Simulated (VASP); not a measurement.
A run of VASP 6.6.1 is set up as follows.

File INCAR:

```
SYSTEM = InAs
ALGO = Normal ; DIPOL = 0.5 0.5 0.398
EDIFF = 1E-6 ; ENCUT = 400
GGA = PE ; GGA_COMPAT = .FALSE.
IDIPOL = 3 ; ISIF = 2
ISMEAR = 0 ; IVDW = 12
LASPH = .TRUE. ; LCHARG = .TRUE.
LDIPOL = .TRUE. ; LELF = .TRUE.
LREAL = .FALSE. ; LVACPOTAV = .TRUE.
LVHAR = .TRUE. ; LWAVE = .FALSE.
NBANDS = 26 ; NELM = 120
NELMDL = -8 ; PREC = Accurate
SIGMA = 0.05
```

File KPOINTS:

```
k-points
0
G
  6 6 1
  0 0 0
```

POSCAR

```
InAs
1.0
    4.3353559979      0.0000000000      0.0000000000
   -2.1676779990      3.7545284287      0.0000000000
    0.0000000000      0.0000000000     18.8390615430
In As
2 2
Direct
    0.3333333333      0.6666666667      0.2744048986
    0.2222222222      0.7777777778      0.5562411651
    0.6666666667      0.3333333333      0.2388654015
    0.5555555556      0.4444444444      0.5207016681
```

Potentials or basis: VASP PAW PBE potentials, release 64 (In_d, As).

Run with:

```console
$ cat potpaw_PBE.64/In_d/POTCAR potpaw_PBE.64/As/POTCAR > POTCAR
$ mpirun -np 1 vasp_std > vasp.out
```

(1) What does it give for the largest force?

(2) Estimate the band gap on the k mesh.

(3) What does it give for the dispersion energy per atom?

## Answers

(1) 0.094 eV/Å.

(2) 0.09 eV, direct.

(3) -0.161 eV.

Caveat: spin-orbit coupling is left out, which moves the levels of the heavy elements.

Time and hardware: the PBE+D3(BJ) single point behind this (4 atoms in its input) needed 2 min of wall time on one MPI rank of Intel Xeon Platinum 8488C (Sapphire Rapids). The host was shared with other jobs, which can slow a run.
